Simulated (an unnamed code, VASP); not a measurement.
**GdN in VASP and in the unnamed code**

```
CELL_PARAMETERS angstrom
0.00000 2.49193 2.49193
2.49193 0.00000 2.49193
2.49193 2.49193 0.00000
ATOMIC_POSITIONS crystal
Gd 0.00000 0.00000 0.00000
N 0.50000 0.50000 0.50000
```

Alike in both runs: task single point; functional PBE; k mesh 14 × 14 × 14; occupations fermi-dirac, width 0.05 eV; collinear spin.

|  | VASP | unnamed code |
| --- | --- | --- |
| version | VASP 6.6.1 | unnamed code |
| potentials or method | VASP PAW PBE potentials, release 64 (Gd, N) | scalar-relativistic, plane waves, PAW |
| plane-wave cutoff (eV) | 600 | 420 |
| valence electrons in the cell | 23 | 23 |

```csv
,VASP,unnamed code,unnamed code less VASP
gap on the k mesh at the Fermi level (eV),none,none,-
pressure (GPa),0.0,0.0,+0.04
net moment per atom (μB),3.50,3.50,0.000
size of the moment on the site where the two differ most (μB),6.80,6.86,+0.060
```

Site moments also hang on the region over which each program counts them. A gap of «none» marks a metal or a gap that the smearing closes. The unnamed code's warnings: anisotropy in doubt, stability check not made.

Neither program's run includes spin-orbit coupling.

Run times:

|  | VASP | unnamed code |
| --- | --- | --- |
| wall time | not given | 77 s |
| run on | 1 core | 1 thread |
| processor | virtual AMD Turin | Arm Neoverse V2 |
| launch command | `mpirun -np 1 vasp_std > vasp.out` | `dft run input.yaml --threads 1 --pin off --max-ram 3072MiB --backend cpu --events-out ev --progress --plain --runs-dir out` |

Each time is that of a single run on a host shared with other jobs, which can slow it. A time includes anything else that the run computed. The unnamed code was a development build. These times show the scale of the cost.
